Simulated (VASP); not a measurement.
# Ir (Fd-3m) in VASP: further runs

The runs below take Ir through single point, relaxation of cell and atoms, with r2SCAN.

Program: VASP 6.6.1. These are calculated values, not measurements. Logs are shortened: lines on timing, memory, paths and dates and some standing lists are left out, and cuts for length are marked.

### 1 The cell of the first run

Symmetry: Fd-3m, No. 227, cubic system. The conventional cell has a = 5.530 Å, b = 5.530 Å, c = 5.530 Å, α = 90.00°, β = 90.00°, γ = 90.00°. Ir (site symmetry -43m) has 4 Ir at 2.39 Å within 3.2 Å.

This isn't the form of Ir at room conditions, which is fcc.

### 2 Single point, r2SCAN

The input, POSCAR:

```
Ir
1.0
    0.0000000000      2.7649746194      2.7649746194
    2.7649746194      0.0000000000      2.7649746194
    2.7649746194      2.7649746194      0.0000000000
Ir
2
Direct
    0.5000000000      0.5000000000      0.5000000000
    0.7500000000      0.7500000000      0.7500000000
```

The input, INCAR.step1:

```
  PREC = Accurate
  ENCUT = 520
  ISMEAR = 0
  SIGMA = 0.1
  LREAL = False
  LASPH = True
  NELM = 80
  NBANDS = 16
  GGA = PE
  ALGO = Normal
  EDIFF = 1E-4
  LWAVE = True
  LCHARG = False
```

The input, INCAR.step2:

```
  PREC = Accurate
  ENCUT = 520
  EDIFF = 1E-7
  ISMEAR = 0
  SIGMA = 0.1
  LREAL = False
  LASPH = True
  NELM = 80
  ALGO = Normal
  ISIF = 2
  LWAVE = False
  LCHARG = False
  METAGGA = R2SCAN
  LMIXTAU = True
  NBANDS = 16
  ISTART = 1
```

The input, KPOINTS:

```
Automatic mesh
0
Gamma
  6 6 6
```

Potentials or basis: VASP PAW PBE potentials, release 64 (Ir).

The run is started by

```sh
$ cat potpaw_PBE.64/Ir/POTCAR > POTCAR
$ cp INCAR.step1 INCAR
$ mpirun -np 1 vasp_std > vasp.out
$ cp INCAR.step2 INCAR
$ mpirun -np 1 vasp_std > vasp.out
```

OUTCAR:

```text
PREC = Accurate
   ENCUT = 520
   EDIFF = 1E-7
   ISMEAR = 0
   LREAL = False
   LASPH = True
   NELM = 80
   ISIF = 2
   METAGGA = R2SCAN
   ISTART = 1

 ion  position               nearest neighbor table
   1  0.500  0.500  0.500-   2 2.39   2 2.39   2 2.39   2 2.39
   2  0.750  0.750  0.750-   1 2.39   1 2.39   1 2.39   1 2.39

  LATTYP: Found a face centered cubic cell.
 ALAT       =     5.5299492388

  Lattice vectors:

 A1 = (   0.0000000000,   2.7649746194,   2.7649746194)
 A2 = (   2.7649746194,   0.0000000000,   2.7649746194)
 A3 = (   2.7649746194,   2.7649746194,   0.0000000000)

Analysis of symmetry for initial positions (statically):
=====================================================================
 Subroutine PRICEL returns:
 Original cell was already a primitive cell.

 Routine SETGRP: Setting up the symmetry group for a
 face centered cubic supercell.

 Subroutine GETGRP returns: Found 48 space group operations
 (whereof 24 operations were pure point group operations)
 out of a pool of 48 trial point group operations.

The static configuration has the point symmetry T_d .
 The point group associated with its full space group is O_h .

Analysis of symmetry for dynamics (positions and initial velocities):
=====================================================================
 Subroutine PRICEL returns:
 Original cell was already a primitive cell.

 Routine SETGRP: Setting up the symmetry group for a
 face centered cubic supercell.

 Subroutine GETGRP returns: Found 48 space group operations
 (whereof 24 operations were pure point group operations)
 out of a pool of 48 trial point group operations.

The dynamic configuration has the point symmetry T_d .
 The point group associated with its full space group is O_h .

 Subroutine INISYM returns: Found 48 space group operations
 (whereof 24 operations are pure point group operations),
 and found     1 'primitive' translations

----------------------------------------------------------------------------------------

                                     Primitive cell

  volume of cell :      42.2769

  direct lattice vectors                    reciprocal lattice vectors
     0.000000000  2.764974619  2.764974619    -0.180833486  0.180833486  0.180833486
     2.764974619  0.000000000  2.764974619     0.180833486 -0.180833486  0.180833486
     2.764974619  2.764974619  0.000000000     0.180833486  0.180833486 -0.180833486

  length of vectors
     3.910264606  3.910264606  3.910264606     0.313212786  0.313212786  0.313212786

  position of ions in fractional coordinates (direct lattice)
     0.500000000  0.500000000  0.500000000
     0.750000000  0.750000000  0.750000000

  ion indices of the primitive-cell ions
   primitive index   ion index
                 1           1
                 2           2

----------------------------------------------------------------------------------------

 KPOINTS: Automatic mesh

Automatic generation of k-mesh.
 Grid dimensions read from file:
 generate k-points for:    6    6    6

 Generating k-lattice:

  Cartesian coordinates                     Fractional coordinates (reciprocal lattice)
    -0.030138914  0.030138914  0.030138914     0.166666667  0.000000000  0.000000000
     0.030138914 -0.030138914  0.030138914     0.000000000  0.166666667  0.000000000
     0.030138914  0.030138914 -0.030138914     0.000000000  0.000000000  0.166666667

  Length of vectors
     0.052202131  0.052202131  0.052202131

  Shift w.r.t. Gamma in fractional coordinates (k-lattice)
     0.000000000  0.000000000  0.000000000

 Subroutine IBZKPT returns following result:
 ===========================================

 Found     16 irreducible k-points:

 Following reciprocal coordinates:
            Coordinates               Weight
  0.000000  0.000000  0.000000      1.000000
  0.166667  0.000000  0.000000      8.000000
  0.333333  0.000000  0.000000      8.000000
  0.500000  0.000000  0.000000      4.000000
  0.166667  0.166667  0.000000      6.000000
  0.333333  0.166667  0.000000     24.000000
[... 8 lines left out ...]
 -0.333333  0.333333  0.166667     24.000000
 -0.333333  0.500000  0.166667     12.000000
   k-points           NKPTS =     16   k-points in BZ     NKDIM =     16   number of bands    NBANDS=     16
   number of dos      NEDOS =    301   number of ions     NIONS =      2
   total plane-waves  NPLWV =  27000
   dimension x,y,z NGX =    30 NGY =   30 NGZ =   30
   dimension x,y,z NGXF=    60 NGYF=   60 NGZF=   60
   ions per type =               2
   NGX,Y,Z   is equivalent  to a cutoff of  12.75, 12.75, 12.75 a.u.
   NGXF,Y,Z  is equivalent  to a cutoff of  25.51, 25.51, 25.51 a.u.
 SYSTEM =  unknown system
   PREC   = accura    normal or accurate (medium, high low for compatibility)
   ISTART =      1    job   : 0-new  1-cont  2-samecut
   ICHARG =      0    charge: 1-file 2-atom 10-const
   ISPIN  =      1    spin polarized calculation?
   LNONCOLLINEAR =      F non collinear calculations
   LSORBIT =      F    spin-orbit coupling
   LASPH  =      T    aspherical Exc in radial PAW
   ENCUT  =  520.0 eV  38.22 Ry    6.18 a.u.   7.27  7.27  7.27*2*pi/ulx,y,z
   NELM   =     80;   NELMIN=  2; NELMDL=  0     # of ELM steps
   EDIFF  = 0.1E-06   stopping-criterion for ELM
   LREAL  =      F    real-space projection
   EDIFFG = 0.1E-05   stopping-criterion for IOM
   NSW    =      0    number of steps for IOM
   IBRION =     -1    ionic relax: 0-MD 1-quasi-New 2-CG
   NFREE  =      0    steps in history (QN), initial steepest desc. (CG)
   ISIF   =      2    stress and relaxation
   ISYM   =      2    0-nonsym 1-usesym 2-fastsym
   POTIM  = 0.5000    time-step for ionic-motion
   TEBEG  =    0.0;   TEEND  =   0.0 temperature during run
   PSTRESS=    0.0 pullay stress
   NELECT =      18.0000    total number of electrons
   NUPDOWN=      -1.0000    fix difference up-down
   EMIN   =  10.00;   EMAX   =-10.00  energy-range for DOS
   EFERMI =   0.00;   METHOD = LEGACY
   ISMEAR =     0;   SIGMA  =   0.10  broadening in eV -4-tet -1-fermi 0-gaus
   EFERMI_NEDOS =   21; number of points for ismear=-14 and -15
   IALGO  =     38    algorithm
   IMIX   =      4    mixing-type and parameters
     AMIX     =   0.40;   BMIX     =  1.00
     AMIX_MAG =   1.60;   BMIX_MAG =  1.00
  volume/ion in A,a.u.               =      21.14       142.65
  Fermi-wavevector in a.u.,A,eV,Ry     =   1.231585  2.327359 20.637351  1.516803
  Thomas-Fermi vector in A             =   2.366389
   LORBIT       =      0    0 simple, 1 ext, 2 COOP (PROOUT), +10 PAW based schemes
   METAGGA = R2SCAN    functional components
   LHFCALC =     F    Hartree Fock is set to
   AEXX    =    0.0000 exact exchange contribution
   IVDW    =     0    specifies the selected vdW correction
   LEPSILON=     F    determine dielectric tensor
   LRPA    =     F    only Hartree local field effects (RPA)
 non-spin polarized calculation
 Gauss-broadening in eV      SIGMA  =   0.10
  energy-cutoff  :      520.00
  volume of cell :       42.28
 maximum number of plane-waves:      1158
 NGX is ok and might be reduce to    30
   NGX = 15   NGY = 15   NGZ = 15

 number of electron      18.0000000 magnetization

 Free energy of the ion-electron system (eV)
  ---------------------------------------------------
  ext. energy  EPLUGINS =         0.00000000
  ---------------------------------------------------
  free energy    TOTEN  =      -102.73646554 eV

  energy without entropy =     -102.72626566  energy(sigma->0) =     -102.73136560

 E-fermi :   5.3032     XC(G=0): -12.1282

 val. band max:        5.2205906315   @ k =  -0.3333   0.1667   0.0000
 cond. band min:       5.3540517921   @ k =  -0.3333   0.3333   0.0000
 fundamental gap:      0.1334611606
 Fermi energy:         5.3032203650

 k-point     1 :       0.0000    0.0000    0.0000
  band No.  band energies     occupation
      1      -3.1163      2.00000
      2      -0.1485      2.00000
      3      -0.1485      2.00000
      4       0.3246      2.00000
      5       0.3246      2.00000
      6       0.3246      2.00000
[... 8 lines left out ...]
     15      18.3904      0.00000
     16      18.3904      0.00000

 k-point     2 :       0.1667    0.0000    0.0000
  band No.  band energies     occupation
      1      -2.6275      2.00000
      2      -0.3354      2.00000
      3      -0.3354      2.00000
      4       0.2774      2.00000
      5       0.6711      2.00000
      6       0.6711      2.00000
[... 8 lines left out ...]
     15      17.0136      0.00000
     16      18.5028      0.00000

 k-point     3 :       0.3333    0.0000    0.0000
  band No.  band energies     occupation
      1      -1.4982      2.00000
      2      -0.2659      2.00000
      3      -0.2659      2.00000
      4       0.1756      2.00000
      5       0.6941      2.00000
      6       0.6941      2.00000
[... 8 lines left out ...]
     15      15.6735      0.00000
     16      19.4030      0.00000

 k-point     4 :       0.5000    0.0000    0.0000
  band No.  band energies     occupation
      1      -0.8360      2.00000
      2       0.0261      2.00000
      3       0.0968      2.00000
      4       0.0968      2.00000
      5       0.2660      2.00000
      6       0.2660      2.00000
[... 8 lines left out ...]
     15      15.5140      0.00000
     16      19.3598      0.00000

 k-point     5 :       0.1667    0.1667    0.0000
  band No.  band energies     occupation
      1      -2.4476      2.00000
      2      -0.7180      2.00000
      3       0.1940      2.00000
      4       0.3013      2.00000
      5       0.3013      2.00000
      6       1.0484      2.00000
[... 8 lines left out ...]
     15      16.2347      0.00000
     16      16.7789      0.00000

 k-point     6 :       0.3333    0.1667    0.0000
  band No.  band energies     occupation
      1      -1.4679      2.00000
      2      -0.8210      2.00000
      3       0.1340      2.00000
      4       0.1891      2.00000
      5       0.5531      2.00000
      6       1.3186      2.00000
[... 8 lines left out ...]
     15      15.7764      0.00000
     16      18.3227      0.00000

 k-point     7 :       0.5000    0.1667    0.0000
  band No.  band energies     occupation
      1      -0.6738      2.00000
      2      -0.5693      2.00000
      3      -0.0279      2.00000
      4      -0.0202      2.00000
      5       0.7911      2.00000
      6       0.9542      2.00000
[... 8 lines left out ...]
     15      15.8444      0.00000
     16      20.3898      0.00000

 k-point     8 :      -0.3333    0.1667    0.0000
  band No.  band energies     occupation
      1      -0.8881      2.00000
      2      -0.4595      2.00000
      3      -0.2987      2.00000
      4       0.2433      2.00000
      5       0.4227      2.00000
      6       1.2924      2.00000
[... 8 lines left out ...]
     15      16.1013      0.00000
     16      19.5638      0.00000

 k-point     9 :      -0.1667    0.1667    0.0000
  band No.  band energies     occupation
      1      -1.8965      2.00000
      2      -0.6161      2.00000
      3      -0.0361      2.00000
      4       0.0929      2.00000
      5       0.5353      2.00000
      6       1.2456      2.00000
[... 8 lines left out ...]
     15      16.5869      0.00000
     16      18.4036      0.00000

 k-point    10 :       0.3333    0.3333    0.0000
  band No.  band energies     occupation
      1      -1.0392      2.00000
      2      -0.6729      2.00000
      3       0.2002      2.00000
      4       0.2002      2.00000
      5       0.6589      2.00000
      6       1.1734      2.00000
[... 8 lines left out ...]
     15      15.4821      0.00000
     16      16.5496      0.00000

 k-point    11 :       0.5000    0.3333    0.0000
  band No.  band energies     occupation
      1      -0.9341      2.00000
      2      -0.3469      2.00000
      3       0.0548      2.00000
      4       0.0744      2.00000
      5       1.1123      2.00000
      6       1.7161      2.00000
[... 8 lines left out ...]
     15      16.0391      0.00000
     16      17.9146      0.00000

 k-point    12 :      -0.3333    0.3333    0.0000
  band No.  band energies     occupation
      1      -0.9188      2.00000
      2      -0.2641      2.00000
      3      -0.1371      2.00000
      4       0.0622      2.00000
      5       0.8984      2.00000
      6       2.0387      2.00000
[... 8 lines left out ...]
     15      16.3262      0.00000
     16      21.1062      0.00000

 k-point    13 :       0.5000    0.5000    0.0000
  band No.  band energies     occupation
      1      -0.6645      2.00000
      2      -0.6645      2.00000
      3       0.1304      2.00000
      4       0.1304      2.00000
      5       1.4080      2.00000
      6       1.4080      2.00000
[... 8 lines left out ...]
     15      16.0263      0.00000
     16      16.0263      0.00000

 k-point    14 :       0.5000    0.3333    0.1667
  band No.  band energies     occupation
      1      -0.8270      2.00000
      2      -0.6426      2.00000
      3      -0.2732      2.00000
      4       0.3333      2.00000
      5       0.8440      2.00000
      6       1.7518      2.00000
[... 8 lines left out ...]
     15      17.1233      0.00000
     16      18.5130      0.00000

 k-point    15 :      -0.3333    0.3333    0.1667
  band No.  band energies     occupation
      1      -0.8070      2.00000
      2      -0.6589      2.00000
      3       0.0305      2.00000
      4       0.2483      2.00000
      5       1.1947      2.00000
      6       1.4775      2.00000
[... 8 lines left out ...]
     15      17.5377      0.00000
     16      20.0776      0.00000

 k-point    16 :      -0.3333    0.5000    0.1667
  band No.  band energies     occupation
      1      -0.7998      2.00000
      2      -0.7998      2.00000
      3       0.2637      2.00000
      4       0.2637      2.00000
      5       1.6898      2.00000
      6       1.6898      2.00000
[... 8 lines left out ...]
     15      18.0161      0.00000
     16      18.0161      0.00000

------------------------ aborting loop because EDIFF is reached ----------------------------------------

  FORCE on cell =-STRESS in cart. coord.  units (eV):
  Direction    XX          YY          ZZ          XY          YZ          ZX
  --------------------------------------------------------------------------------------
  -------------------------------------------------------------------------------------
  Total        0.0937402      0.0937402      0.0937402      0.0000000      0.0000000      0.0000000
  in kB        3.5524900      3.5524900      3.5524900      0.0000000      0.0000000      0.0000000
  external PRESSURE =       3.5524900 kB  Pullay stress =       0.0000000 kB

 VOLUME and BASIS-vectors are now :
 -----------------------------------------------------------------------------
  energy-cutoff  :      520.00
  volume of cell :       42.28
      direct lattice vectors                 reciprocal lattice vectors
     0.000000000  2.764974619  2.764974619    -0.180833486  0.180833486  0.180833486
     2.764974619  0.000000000  2.764974619     0.180833486 -0.180833486  0.180833486
     2.764974619  2.764974619  0.000000000     0.180833486  0.180833486 -0.180833486

 POSITION                                       TOTAL-FORCE (eV/Angst)
 -----------------------------------------------------------------------------------
      2.76497      2.76497      2.76497        -0.000000     -0.000000     -0.000000
      4.14746      4.14746      4.14746         0.000000      0.000000      0.000000
 -----------------------------------------------------------------------------------
    total drift:                                0.000000     -0.000000     -0.000000

  FREE ENERGIE OF THE ION-ELECTRON SYSTEM (eV)
  ---------------------------------------------------
  free  energy   TOTEN  =      -102.7364655382 eV

  energy  without entropy=     -102.7262656640  energy(sigma->0) =     -102.73136560
```

It took 29 s on 1 thread of Intel Xeon 6975P-C (Granite Rapids), shared host; peak memory 0.17 GiB.

What came out:

* Free energy: -102.7365 eV
* Pressure: 0.4 GPa
* Band gap on the k mesh: zero (bands 9 and 10 overlap by 1.41 eV)

Caveat: the PAW data sets were made with another functional, which shifts forces and pressure a little; spin-orbit coupling is left out, which moves the levels of the heavy elements.

[end of part 1 of 2]

The gap in the log of VASP goes by the Fermi energy; the results here count the filled bands.